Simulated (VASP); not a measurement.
BrRb, 2 atoms in the cell. The cell holds a molecule in a box, 2 atoms: a = 9.000 Å, b = 9.000 Å, c = 12.000 Å, α = 90.00°, β = 90.00°, γ = 90.00°. 

```yaml
Program: VASP 6.6.1
Task: single point
Functional: AM05
Potentials_or_basis: VASP PAW PBE potentials, release 64 (Br, Rb_sv)
Cutoff: 400 eV
k_mesh: 1 × 1 × 1
Occupations: gaussian, width 0.03 eV
Spin: no spin polarisation
Tolerance_level: standard
Purpose: a run that is hard to end
Way: PBE orbitals, then all bands at once (ALGO All, ISEARCH 1)
Further_INCAR_settings: ALGO = All; EDIFF = 1e-06; NELMDL = -8; ISIF = 0
```

Potentials or basis: VASP PAW PBE potentials, release 64 (Br, Rb_sv).

Launch:

```bash
$ cat potpaw_PBE.64/Br/POTCAR potpaw_PBE.64/Rb_sv/POTCAR > POTCAR
$ cp INCAR.step1 INCAR
$ mpirun -np 1 vasp_gam > vasp.out
$ cp INCAR.step2 INCAR
$ mpirun -np 1 vasp_gam > vasp.out
```

Hardware: 1 thread of Intel(R) Xeon(R) Platinum 8375C CPU @ 2.90GHz (Ice Lake), on a shared host.

Question: Estimate the wall time of this run.

Answer: Wall time 2.9 min on 1 thread of Intel(R) Xeon(R) Platinum 8375C CPU @ 2.90GHz (Ice Lake), on a shared host, peak memory 0.58 GiB. Counts: k points 1.
